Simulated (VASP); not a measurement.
Set up this calculation in VASP 6.6.1, as the native input.

* Task: single point
* Functional: PBE
* Potentials or basis: VASP PAW PBE potentials, release 64 (H, Mo_sv)
* Cutoff: 520 eV
* k mesh: 5 × 5 × 1
* Occupations: gaussian, width 0.15 eV
* Spin: no spin polarisation
* Dipole correction: no
* Further INCAR settings: ALGO = Normal; EDIFF = 1e-06; NBANDS = 33

The structure of MoH6 lies in POSCAR:

```
MoH6
1.0
    2.8183897679      0.0000000000      0.0000000000
   -1.4091948840      2.4407971368      0.0000000000
    0.0000000000      0.0000000000     20.5385429660
H Mo
12 2
Direct
    0.0000000000      0.0000000000      0.8922211017
    0.0000000000      0.0000000000      0.1077788983
    0.6666666667      0.3333333333      0.6466536399
    0.6666666667      0.3333333333      0.6102738461
    0.3333333333      0.6666666667      0.7765384464
    0.3333333333      0.6666666667      0.7401268549
    0.0000000000      0.0000000000      0.4818110355
    0.0000000000      0.0000000000      0.5181889645
    0.6666666667      0.3333333333      0.2234615536
    0.6666666667      0.3333333333      0.2598731451
    0.3333333333      0.6666666667      0.3533463601
    0.3333333333      0.6666666667      0.3897261539
    0.6666666667      0.3333333333      0.9431885775
    0.3333333333      0.6666666667      0.0568114225
```

These files were run (other wordings do the same):

INCAR

```
SYSTEM = MoH6
ALGO = Normal
EDIFF = 1E-6
ENCUT = 520
GGA = PE
ISIF = 2
ISMEAR = 0
LASPH = .True.
LCHARG = .False.
LREAL = .False.
LWAVE = .False.
NBANDS = 33
NELM = 60
PREC = Accurate
SIGMA = 0.15
```

KPOINTS

```
k-points
0
Gamma
  5 5 1
  0 0 0
```

Potentials or basis: VASP PAW PBE potentials, release 64 (H, Mo_sv).

Command:

```bash
$ cat potpaw_PBE.64/H/POTCAR potpaw_PBE.64/Mo_sv/POTCAR > POTCAR
$ mpirun -np 1 vasp_std > vasp.out
```

It gave:

- Pressure: 0.1 GPa
- Largest force: 0.015 eV/Å
- Band gap on the k mesh: zero (bands 20 and 21 overlap by 0.69 eV)

Caveat: the k points lie up to 0.51 Å⁻¹ apart, too coarse for converged energies and pressures of a metal.

Run time: 43 s on 1 thread of Intel Xeon 8481C, with other jobs on the host, peak memory 0.28 GiB.
